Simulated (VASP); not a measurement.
# Hf5C3 (Immm) in VASP: single point with PBE

Aim: the single point of Hf5C3 with PBE.

Program: VASP 6.6.1. These are calculated values, not measurements. Logs are shortened: lines on timing, memory, paths and dates and some standing lists are left out, and cuts for length are marked.

### Step 1. The cell of the first run

It takes space group Immm (No. 71, orthorhombic). The conventional cell has a = 3.627 Å, b = 5.982 Å, c = 11.925 Å, α = 90.00°, β = 90.00°, γ = 90.00°. Hf (site symmetry m) has 4 C at 2.30 to 2.42 Å and 6 Hf at 2.95 to 3.04 Å within 3.1 Å. Within 3.1 Å of Hf (site symmetry mmm) lie 2 C at 2.31 Å and 8 Hf at 2.95 Å. Within 3.1 Å of C (site symmetry mm2) lie 7 Hf at 2.31 to 2.42 Å. C (site symmetry mmm) has 4 Hf at 2.30 Å within 3.0 Å.

The cell was generated, and may not be a known phase.

### Step 2. Single point, PBE

INCAR reads:

```
SYSTEM = Hf5C3
PREC = Accurate
ENCUT = 520
EDIFF = 1E-6
ISMEAR = 0
SIGMA = 0.1
LREAL = .FALSE.
LASPH = .TRUE.
NELM = 100
ALGO = Normal
ISIF = 2
LWAVE = .FALSE.
LCHARG = .TRUE.
GGA = PE
LELF = .TRUE.
LVHAR = .TRUE.
NBANDS = 41
```

KPOINTS reads:

```
Automatic mesh
0
G
  10 10 10
  0 0 0
```

POSCAR reads:

```
Hf5C3
1.0
   -1.8137192600      2.9909723823      5.9626798238
    1.8137192600     -2.9909723823      5.9626798238
    1.8137192600      2.9909723823     -5.9626798238
Hf C
5 3
Direct
    0.6042903760      0.3521197437      0.2521706323
    0.0999491114      0.3521197437      0.7478293677
    0.3957096240      0.6478802563      0.7478293677
    0.9000508886      0.6478802563      0.2521706323
    0.5000000000      0.0000000000      0.5000000000
    0.3062091445      0.8062091445      0.5000000000
    0.6937908555      0.1937908555      0.5000000000
    0.0000000000      0.5000000000      0.5000000000
```

Potentials or basis: VASP PAW PBE potentials, release 64 (Hf_pv, C).

On the command line:

```bash
> cat potpaw_PBE.64/Hf_pv/POTCAR potpaw_PBE.64/C/POTCAR > POTCAR
> mpirun -np 1 vasp_std > vasp.out
```

OUTCAR:

```text
SYSTEM = Hf5C3
   PREC = Accurate
   ENCUT = 520
   EDIFF = 1E-6
   ISMEAR = 0
   LREAL = .FALSE.
   LASPH = .TRUE.
   NELM = 100
   ISIF = 2
   GGA = PE

 ion  position               nearest neighbor table
   1  0.604  0.352  0.252-   8 2.30   7 2.40   6 2.42   6 2.42   5 2.95   5 2.95   2 2.97   2 3.02
                             3 3.04   3 3.04   4 3.53
   2  0.100  0.352  0.748-   8 2.30   7 2.40   6 2.42   6 2.42   5 2.95   5 2.95   1 2.97   1 3.02
                             4 3.04   4 3.04   3 3.53
   3  0.396  0.648  0.748-   8 2.30   6 2.40   7 2.42   7 2.42   5 2.95   5 2.95   4 2.97   4 3.02
                             1 3.04   1 3.04   2 3.53
   4  0.900  0.648  0.252-   8 2.30   6 2.40   7 2.42   7 2.42   5 2.95   5 2.95   3 2.97   3 3.02
                             2 3.04   2 3.04   1 3.53
   5  0.500  0.000  0.500-   6 2.31   7 2.31   1 2.95   2 2.95   4 2.95   4 2.95   3 2.95   3 2.95
                             1 2.95   2 2.95
   6  0.306  0.806  0.500-   5 2.31   4 2.40   3 2.40   1 2.42   2 2.42   1 2.42   2 2.42
   7  0.694  0.194  0.500-   5 2.31   2 2.40   1 2.40   3 2.42   4 2.42   4 2.42   3 2.42
   8  0.000  0.500  0.500-   1 2.30   3 2.30   2 2.30   4 2.30

  LATTYP: Found a body centered orthorhombic cell.
 ALAT       =     3.6274385200
 B/A-ratio  =     1.6490823295
 C/A-ratio  =     3.2875428713

  Lattice vectors:

 A1 = (  -1.8137192600,   2.9909723823,   5.9626798238)
 A2 = (   1.8137192600,  -2.9909723823,   5.9626798238)
 A3 = (   1.8137192600,   2.9909723823,  -5.9626798238)

Analysis of symmetry for initial positions (statically):
=====================================================================
 Subroutine PRICEL returns:
 Original cell was already a primitive cell.

 Routine SETGRP: Setting up the symmetry group for a
 body centered orthorhombic supercell.

 Subroutine GETGRP returns: Found  8 space group operations
 (whereof  8 operations were pure point group operations)
 out of a pool of  8 trial point group operations.

The static configuration has the point symmetry D_2h.

Analysis of symmetry for dynamics (positions and initial velocities):
=====================================================================
 Subroutine PRICEL returns:
 Original cell was already a primitive cell.

 Routine SETGRP: Setting up the symmetry group for a
 body centered orthorhombic supercell.

 Subroutine GETGRP returns: Found  8 space group operations
 (whereof  8 operations were pure point group operations)
 out of a pool of  8 trial point group operations.

The dynamic configuration has the point symmetry D_2h.

 Subroutine INISYM returns: Found  8 space group operations
 (whereof  8 operations are pure point group operations),
 and found     1 'primitive' translations

----------------------------------------------------------------------------------------

                                     Primitive cell

  volume of cell :     129.3850

  direct lattice vectors                    reciprocal lattice vectors
    -1.813719260  2.990972382  5.962679824     0.000000000  0.167169715  0.083854913
     1.813719260 -2.990972382  5.962679824     0.275676623  0.000000000  0.083854913
     1.813719260  2.990972382 -5.962679824     0.275676623  0.167169715  0.000000000

  length of vectors
     6.912962030  6.912962030  6.912962030     0.187022352  0.288147960  0.322402410

  position of ions in fractional coordinates (direct lattice)
     0.604290376  0.352119744  0.252170632
     0.099949111  0.352119744  0.747829368
     0.395709624  0.647880256  0.747829368
     0.900050889  0.647880256  0.252170632
     0.500000000  0.000000000  0.500000000
     0.306209145  0.806209145  0.500000000
     0.693790855  0.193790855  0.500000000
     0.000000000  0.500000000  0.500000000

  ion indices of the primitive-cell ions
   primitive index   ion index
                 1           1
                 2           2
                 3           3
                 4           4
                 5           5
                 6           6
                 7           7
                 8           8

----------------------------------------------------------------------------------------

 KPOINTS: Automatic mesh

Automatic generation of k-mesh.
 Grid dimensions read from file:
 generate k-points for:   10   10   10

 Generating k-lattice:

  Cartesian coordinates                     Fractional coordinates (reciprocal lattice)
     0.000000000  0.016716971  0.008385491     0.100000000 -0.000000000  0.000000000
     0.027567662  0.000000000  0.008385491     0.000000000  0.100000000  0.000000000
     0.027567662  0.016716971  0.000000000     0.000000000 -0.000000000  0.100000000

  Length of vectors
     0.018702235  0.028814796  0.032240241

  Shift w.r.t. Gamma in fractional coordinates (k-lattice)
     0.000000000  0.000000000  0.000000000

 Subroutine IBZKPT returns following result:
 ===========================================

 Found    171 irreducible k-points:

 Following reciprocal coordinates:
            Coordinates               Weight
  0.000000  0.000000  0.000000      1.000000
  0.100000  0.000000 -0.000000      4.000000
  0.200000  0.000000 -0.000000      4.000000
  0.300000  0.000000 -0.000000      4.000000
  0.400000  0.000000 -0.000000      4.000000
  0.500000  0.000000 -0.000000      2.000000
[... 16 lines left out ...]
 -0.400000  0.200000  0.000000      8.000000
 -0.300000  0.200000  0.000000      8.000000
 [... further k-points ...]
   k-points           NKPTS =    171   k-points in BZ     NKDIM =    171   number of bands    NBANDS=     41
   number of dos      NEDOS =    301   number of ions     NIONS =      8
   total plane-waves  NPLWV = 157464
   dimension x,y,z NGX =    54 NGY =   54 NGZ =   54
   dimension x,y,z NGXF=   108 NGYF=  108 NGZF=  108
   ions per type =               5   3
   NGX,Y,Z   is equivalent  to a cutoff of  12.99, 12.99, 12.99 a.u.
   NGXF,Y,Z  is equivalent  to a cutoff of  25.97, 25.97, 25.97 a.u.
 SYSTEM =  Hf5C3
   PREC   = accura    normal or accurate (medium, high low for compatibility)
   ISTART =      0    job   : 0-new  1-cont  2-samecut
   ICHARG =      2    charge: 1-file 2-atom 10-const
   ISPIN  =      1    spin polarized calculation?
   LNONCOLLINEAR =      F non collinear calculations
   LSORBIT =      F    spin-orbit coupling
   LASPH  =      T    aspherical Exc in radial PAW
   ENCUT  =  520.0 eV  38.22 Ry    6.18 a.u.  12.85 12.85 12.85*2*pi/ulx,y,z
   NELM   =    100;   NELMIN=  2; NELMDL= -5     # of ELM steps
   EDIFF  = 0.1E-05   stopping-criterion for ELM
   LREAL  =      F    real-space projection
[... 7 lines left out ...]
   TEBEG  =    0.0;   TEEND  =   0.0 temperature during run
   PSTRESS=    0.0 pullay stress
   NELECT =      62.0000    total number of electrons
   NUPDOWN=      -1.0000    fix difference up-down
   EMIN   =  10.00;   EMAX   =-10.00  energy-range for DOS
   EFERMI =   0.00;   METHOD = LEGACY
   ISMEAR =     0;   SIGMA  =   0.10  broadening in eV -4-tet -1-fermi 0-gaus
   EFERMI_NEDOS =   21; number of points for ismear=-14 and -15
   IALGO  =     38    algorithm
   IMIX   =      4    mixing-type and parameters
     AMIX     =   0.40;   BMIX     =  1.00
     AMIX_MAG =   1.60;   BMIX_MAG =  1.00
  volume/ion in A,a.u.               =      16.17       109.14
  Fermi-wavevector in a.u.,A,eV,Ry     =   1.281083  2.420897 22.329538  1.641175
  Thomas-Fermi vector in A             =   2.413474
   LORBIT       =      0    0 simple, 1 ext, 2 COOP (PROOUT), +10 PAW based schemes
   GGA     = PE    functional components
   LHFCALC =     F    Hartree Fock is set to
   AEXX    =    0.0000 exact exchange contribution
   IVDW    =     0    specifies the selected vdW correction
   LEPSILON=     F    determine dielectric tensor
   LRPA    =     F    only Hartree local field effects (RPA)
 non-spin polarized calculation
 Gauss-broadening in eV      SIGMA  =   0.10
  energy-cutoff  :      520.00
  volume of cell :      129.39
 maximum number of plane-waves:      3510
 NGX is ok and might be reduce to    54

 number of electron      62.0000002 magnetization

 Free energy of the ion-electron system (eV)
  ---------------------------------------------------
  ext. energy  EPLUGINS =         0.00000000
  ---------------------------------------------------
  free energy    TOTEN  =       -77.55610111 eV

  energy without entropy =      -77.52846464  energy(sigma->0) =      -77.54228288

 E-fermi :   5.0945     XC(G=0): -11.4362

 val. band max:        5.0943434752   @ k =  -0.3000   0.3000   0.0000
 cond. band min:       5.0955531790   @ k =   0.3000   0.0000  -0.0000
 fundamental gap:      0.0012097038
 Fermi energy:         5.0944980547

 k-point     1 :       0.0000    0.0000    0.0000
  band No.  band energies     occupation
      1     -25.7661      2.00000
      2     -25.5398      2.00000
      3     -25.4942      2.00000
      4     -25.3996      2.00000
      5     -25.3692      2.00000
      6     -25.3334      2.00000
[... 33 lines left out ...]
     40       9.2844      0.00000
     41       9.3247      0.00000

 k-point     2 :       0.1000    0.0000   -0.0000
  band No.  band energies     occupation
      1     -25.7481      2.00000
      2     -25.5250      2.00000
      3     -25.5055      2.00000
      4     -25.3946      2.00000
      5     -25.3778      2.00000
      6     -25.3262      2.00000
[... 33 lines left out ...]
     40       9.1921      0.00000
     41       9.2595      0.00000

 k-point     3 :       0.2000    0.0000   -0.0000
  band No.  band energies     occupation
      1     -25.6965      2.00000
      2     -25.5284      2.00000
      3     -25.4822      2.00000
      4     -25.3912      2.00000
      5     -25.3870      2.00000
      6     -25.3205      2.00000
[... 33 lines left out ...]
     40       8.6712      0.00000
     41       9.1331      0.00000

 k-point     4 :       0.3000    0.0000   -0.0000
  band No.  band energies     occupation
      1     -25.6199      2.00000
      2     -25.5478      2.00000
      3     -25.4236      2.00000
      4     -25.4016      2.00000
      5     -25.3754      2.00000
      6     -25.3219      2.00000
[... 825 lines left out ...]
     40       8.7425      0.00000
     41       9.1010      0.00000

 k-point    23 :      -0.4000    0.2000    0.0000
  band No.  band energies     occupation
      1     -25.5894      2.00000
      2     -25.5628      2.00000
      3     -25.4830      2.00000
      4     -25.3828      2.00000
      5     -25.3704      2.00000
      6     -25.3244      2.00000
[... 33 lines left out ...]
     40       8.8579      0.00000
     41       9.1086      0.00000

 k-point    24 :      -0.3000    0.2000    0.0000
  band No.  band energies     occupation
      1     -25.6262      2.00000
      2     -25.6034      2.00000
      3     -25.5016      2.00000
      4     -25.4305      2.00000
      5     -25.4121      2.00000
      6     -25.3465      2.00000
[... 33 lines left out ...]
     40       8.8786      0.00000
     41       9.2236      0.00000

 [... further k-points ...]

------------------------ aborting loop because EDIFF is reached ----------------------------------------

  FORCE on cell =-STRESS in cart. coord.  units (eV):
  Direction    XX          YY          ZZ          XY          YZ          ZX
  --------------------------------------------------------------------------------------
  -------------------------------------------------------------------------------------
  Total       -0.4062423     -0.5582083     -0.4249855     -0.0000000      0.0000000      0.0000000
  in kB       -5.0305077     -6.9123049     -5.2626048     -0.0000000      0.0000000      0.0000000
  external PRESSURE =      -5.7351392 kB  Pullay stress =       0.0000000 kB

 VOLUME and BASIS-vectors are now :
 -----------------------------------------------------------------------------
  energy-cutoff  :      520.00
  volume of cell :      129.39
      direct lattice vectors                 reciprocal lattice vectors
    -1.813719260  2.990972382  5.962679824     0.000000000  0.167169715  0.083854913
     1.813719260 -2.990972382  5.962679824     0.275676623  0.000000000  0.083854913
     1.813719260  2.990972382 -5.962679824     0.275676623  0.167169715  0.000000000

 POSITION                                       TOTAL-FORCE (eV/Angst)
 -----------------------------------------------------------------------------------
      0.00000      1.50847      4.19915        -0.000000     -0.012764     -0.003147
      1.81372      1.48250     -1.76353         0.000000      0.012764     -0.003147
      1.81372      1.48250      1.76353         0.000000      0.012764      0.003147
     -0.00000      1.50847      7.72621        -0.000000     -0.012764      0.003147
      0.00000      2.99097      0.00000         0.000000      0.000000      0.000000
      1.81372      0.00000      3.65165         0.000000      0.000000      0.015930
      0.00000      2.99097      2.31103         0.000000      0.000000     -0.015930
      1.81372      0.00000      0.00000         0.000000      0.000000      0.000000
 -----------------------------------------------------------------------------------
    total drift:                               -0.000000      0.000000     -0.000000

  FREE ENERGIE OF THE ION-ELECTRON SYSTEM (eV)
  ---------------------------------------------------
  free  energy   TOTEN  =       -77.5561011121 eV

  energy  without entropy=      -77.5284646407  energy(sigma->0) =      -77.54228288
```

Run time: 60 min. Hardware: 1 thread of Intel Xeon 8259CL, shared host; peak memory 0.89 GiB.

What came out:

```yaml
Free_energy: -77.5561 eV
Pressure: -0.6 GPa
Largest_force: 0.016 eV/Å
Band_gap_on_the_k_mesh: zero (bands 31 and 32 overlap by 1.02 eV)
```

Forces on the atoms (eV/Å):
```
Hf   0.000 -0.013 -0.003
Hf   0.000  0.013 -0.003
Hf   0.000  0.013  0.003
Hf   0.000 -0.013  0.003
Hf   0.000  0.000  0.000
C    0.000  0.000  0.016
C    0.000  0.000 -0.016
C    0.000  0.000  0.000
```

Stress tensor (GPa, compression positive):
```
-0.50  0.00  0.00
 0.00 -0.69  0.00
 0.00  0.00 -0.53
```

Levels at points of the mesh, in eV from the Fermi level:
```
           k point  band 28  band 29  band 30  band 31  band 32  band 33  band 34  band 35
(0.00, 0.00, 0.00)    -1.93    -0.61    -0.44    -0.19    -0.16     0.56     1.34     1.62
(0.50, 0.00, 0.00)    -1.07    -0.31    -0.30     0.30     1.04     1.07     1.34     1.46
(0.00, 0.50, 0.00)    -1.60    -1.11    -0.22     0.06     0.36     0.70     0.89     1.68
(0.50, 0.50, 0.00)    -1.27    -0.90    -0.76    -0.62    -0.28     0.83     0.92     1.08
(0.50, 0.50, 0.50)    -1.63    -0.89    -0.07     0.72     0.73     0.82     0.88     1.52
```

Caveat: spin-orbit coupling is left out, which moves the levels of the heavy elements.
